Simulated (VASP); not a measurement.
Write the native input for VASP 6.6.1 that does the following.

```
Task                   : single point
Functional             : r2SCAN
Potentials or basis    : VASP PAW PBE potentials, release 64 (Co, O)
Cutoff                 : 660 eV
k mesh                 : 8 × 8 × 8
Occupations            : gaussian, width 0.05 eV
Spin                   : collinear spin
Starting moments       : [1.04, -0.05] μB
Hubbard terms          : Co d U = 4.0 eV
Dipole correction      : no
Further INCAR settings : ALGO = Normal; EDIFF = 1e-06; NBANDS = 18
```

Crystal: CoO.

```
Co O
1.0
     0.00000    2.13150    2.13150
     2.13150    0.00000    2.13150
     2.13150    2.13150    0.00000
Co O
1 1
Direct
  0.00000 0.00000 0.00000
  0.50000 0.50000 0.50000
```

These files were run (other wordings do the same):

POSCAR

```
CoO
1.0
    0.0000000000      2.1315016600      2.1315016600
    2.1315016600      0.0000000000      2.1315016600
    2.1315016600      2.1315016600      0.0000000000
Co O
1 1
Direct
    0.0000000000      0.0000000000      0.0000000000
    0.5000000000      0.5000000000      0.5000000000
```

INCAR.step1

```
SYSTEM = CoO
ALGO = Normal
EDIFF = 1E-5
ENCUT = 660
GGA = PE
GGA_COMPAT = .False.
ISMEAR = 0
ISPIN = 2
LASPH = .True.
LCHARG = .False.
LDAU = .True.
LDAUJ = 0 0
LDAUL = 2 -1
LDAUTYPE = 2
LDAUU = 4 0
LMAXMIX = 4
LREAL = .False.
LWAVE = .True.
MAGMOM = 1.04 -0.05
NBANDS = 18
NELM = 200
PREC = Accurate
SIGMA = 0.05
```

INCAR.step2

```
SYSTEM = CoO
ALGO = Normal
EDIFF = 1E-6
ENCUT = 660
GGA_COMPAT = .False.
ISIF = 2
ISMEAR = 0
ISPIN = 2
ISTART = 1
LASPH = .True.
LCHARG = .True.
LDAU = .True.
LDAUJ = 0 0
LDAUL = 2 -1
LDAUPRINT = 1
LDAUTYPE = 2
LDAUU = 4 0
LELF = .True.
LMAXMIX = 4
LMIXTAU = .True.
LORBIT = 11
LREAL = .False.
LVHAR = .True.
LWAVE = .False.
MAGMOM = 1.04 -0.05
METAGGA = R2SCAN
NBANDS = 18
NELM = 200
PREC = Accurate
SIGMA = 0.05
```

KPOINTS

```
k-points
0
Gamma
  8 8 8
  0 0 0
```

Potentials or basis: VASP PAW PBE potentials, release 64 (Co, O).

Run with:

```sh
$ cat potpaw_PBE.64/Co/POTCAR potpaw_PBE.64/O/POTCAR > POTCAR
$ cp INCAR.step1 INCAR
$ mpirun -np 1 vasp_std > vasp.out
$ cp INCAR.step2 INCAR
$ mpirun -np 1 vasp_std > vasp.out
```

It gave:

* Pressure: -8.0 GPa
* Band gap on the k mesh: zero (filled and empty bands overlap)
* Net moment: 3.00 μB per cell
* Site moments: Co +2.80; O +0.22 μB
* Valence electrons inside the program's atomic spheres: Co 7.79; O 5.04

Caveat: the cell stands under tension; the PAW data sets were made with another functional, which shifts forces and pressure a little; a cell with one magnetic atom can't hold antiferromagnetic order, which such compounds often take.

Run time: 2.1 min on 1 thread of Intel Xeon 8481C (shared host), peak memory 0.2 GiB.
